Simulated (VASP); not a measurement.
## Cd2SO: single point with PBE

Crystal: Cd2SO.

```
Cd S O
1.0
     3.91670    0.00000    0.00000
     0.00000    3.91670    0.00000
     0.00000    0.00000    5.46335
Cd S O
2 1 1
Direct
  0.50000 0.00000 0.70679
  0.00000 0.50000 0.29321
  0.00000 0.00000 0.00000
  0.50000 0.50000 0.50000
```

```yaml
Program: VASP 6.6.1
Task: single point
Functional: PBE
Potentials_or_basis: VASP PAW PBE potentials, release 64 (Cd, S, O)
Cutoff: 600 eV
k_mesh: 4 × 4 × 4
Occupations: gaussian, width 0.1 eV
Spin: no spin polarisation
Dipole_correction: no
Further_INCAR_settings: ALGO = Normal; EDIFF = 1e-06; NBANDS = 26
```

| Property | Result |
| --- | --- |
| Pressure | 0.7 GPa |
| Largest force | 0.054 eV/Å |
| Band gap on the k mesh | zero (filled and empty bands touch) |

Forces in eV/Å, atoms in the order of the input:
```
Cd   0.000  0.000  0.054
Cd   0.000  0.000 -0.054
S    0.000  0.000  0.000
O    0.000  0.000  0.000
```

Stress tensor (GPa, compression positive):
```
0.81 0.00 0.00
0.00 0.81 0.00
0.00 0.00 0.51
```

Levels at points of the mesh, in eV from the Fermi level:
| k point | band 14 | band 15 | band 16 | band 17 | band 18 | band 19 | band 20 | band 21 | band 22 | band 23 |
| --- | --- | --- | --- | --- | --- | --- | --- | --- | --- | --- |
| (0.00, 0.00, 0.00) | -1.94 | -1.94 | -0.18 | -0.09 | -0.03 | -0.03 | 4.42 | 5.46 | 8.47 | 8.47 |
| (0.50, 0.00, 0.00) | -3.26 | -2.00 | -1.68 | -1.29 | -0.26 | 3.61 | 3.95 | 5.82 | 6.18 | 8.18 |
| (0.50, 0.50, 0.00) | -3.57 | -1.97 | -1.76 | -1.76 | -1.55 | 3.46 | 4.08 | 5.31 | 5.31 | 7.66 |
| (0.00, 0.00, 0.50) | -1.58 | -1.51 | -1.51 | -0.45 | -0.45 | 2.55 | 3.65 | 5.93 | 6.83 | 7.89 |
| (0.50, 0.00, 0.50) | -3.93 | -1.28 | -0.81 | -0.80 | -0.23 | 2.20 | 4.42 | 5.69 | 7.89 | 8.19 |
| (0.50, 0.50, 0.50) | -3.56 | -2.38 | -2.14 | -1.99 | -1.99 | 5.04 | 5.04 | 5.33 | 6.19 | 7.66 |

Run time: 67 s on 1 thread of Intel Xeon 8481C, with other jobs on the host, peak memory 0.23 GiB.

Caveat: the k points lie up to 0.40 Å⁻¹ apart; semilocal functionals underestimate gaps, and a narrow one can read as zero.
